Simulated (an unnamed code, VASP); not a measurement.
One calculation of Pt5Au, two programs

```
CELL_PARAMETERS angstrom
2.80800 0.00000 0.00000
-1.40400 2.43180 0.00000
0.00000 0.00000 27.46360
ATOMIC_POSITIONS crystal
Au 0.16667 0.33333 0.29115
Pt 0.50000 0.00000 0.37546
Pt 0.83333 0.66667 0.45854
Pt 0.16667 0.33333 0.54146
Pt 0.50000 0.00000 0.62454
Pt 0.83333 0.66667 0.70885
```

Alike in both runs: task single point; functional PBE; k mesh 13 × 13 × 1; occupations fermi-dirac, width 0.08 eV; no spin polarisation.

|  | VASP | unnamed code |
| --- | --- | --- |
| version | VASP 6.6.1 | unnamed code |
| potentials or method | VASP PAW PBE potentials, release 64 (Au, Pt) | PAW with the unnamed code's default frozen-core files, scalar-relativistic |
| plane-wave cutoff (eV) | 520 | 420 |
| valence electrons in the cell | 61 | 109 |

VASP gave:

* rms of the force components (eV/Å): 0.191

**Question.** What did the unnamed code give for the same quantities?

**Answer.** rms of the force components (eV/Å): 0.193.

Atom by atom the forces differ by 0.006 eV/Å (rms over components). VASP's potentials hold 61 valence electrons a cell and the unnamed code's 109, so a difference there can come from the potentials and not from the codes.

Spin-orbit coupling is off throughout.

Run times:

|  | VASP | unnamed code |
| --- | --- | --- |
| wall time | not given | 8.6 s |
| run on | 1 core | 2 threads |
| processor | Intel Xeon 8259CL | Intel Xeon Platinum 8488C (Sapphire Rapids) |
| launch command | `mpirun -np 1 vasp_std > vasp.out` | `dft run input.yaml --threads 2 --pin off --max-ram 4096MiB --backend cpu --events-out ev --progress --plain --runs-dir out` |

Each time is that of a single run on a host shared with other jobs, which can slow it. A run may also have computed things that aren't shown. The unnamed code was a development build. These times show the scale of the cost.
